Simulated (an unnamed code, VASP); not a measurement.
## InP in VASP and in the unnamed code

```
In P
1.0
     0.00000    3.10152    2.41919
     3.10152    0.00000    2.41919
     3.10152    3.10152    0.00000
In P
1 1
Direct
  0.00000 0.00000 0.00000
  0.50000 0.50000 0.50000
```

Alike in both runs: task single point; functional PBEsol; k mesh 16 × 16 × 16; occupations gaussian, width 0.15 eV; no spin polarisation.

|  | VASP | unnamed code |
| --- | --- | --- |
| version | VASP 6.6.1 | unnamed code |
| potentials or method | VASP PAW PBE potentials, release 64 (In_d, P) | scalar-relativistic, plane waves, PAW |
| plane-wave cutoff (eV) | 520 | 420 |
| valence electrons in the cell | 18 | 18 |

```tsv
	VASP	unnamed code	unnamed code less VASP
gap on the k mesh at the Fermi level (eV)	none	none	-
pressure (GPa)	0.0	0.0	+0.06
traceless stress, the component that is largest in VASP (GPa)	18.40	18.48	+0.088
```

VASP's potentials were made for PBE, not for PBEsol. A gap of «none» marks a metal or a gap that the smearing closes.

Cost of the runs:

|  | VASP | unnamed code |
| --- | --- | --- |
| wall time | not given | 27 s |
| run on | 1 core | 1 thread |
| processor | Intel Xeon 6975P-C (Granite Rapids) | Intel Xeon at 2.5 GHz (Skylake/Cascade Lake) |
| launch command | `mpirun -np 1 vasp_std > vasp.out` | `dft run input.yaml --threads 1 --pin off --max-ram 2560MiB --backend cpu --events-out ev --progress --plain --runs-dir out` |

Each run was timed once on a shared host, so it is rough. A time includes anything else that the run computed. The unnamed code was a development build. These times show the scale of the cost.
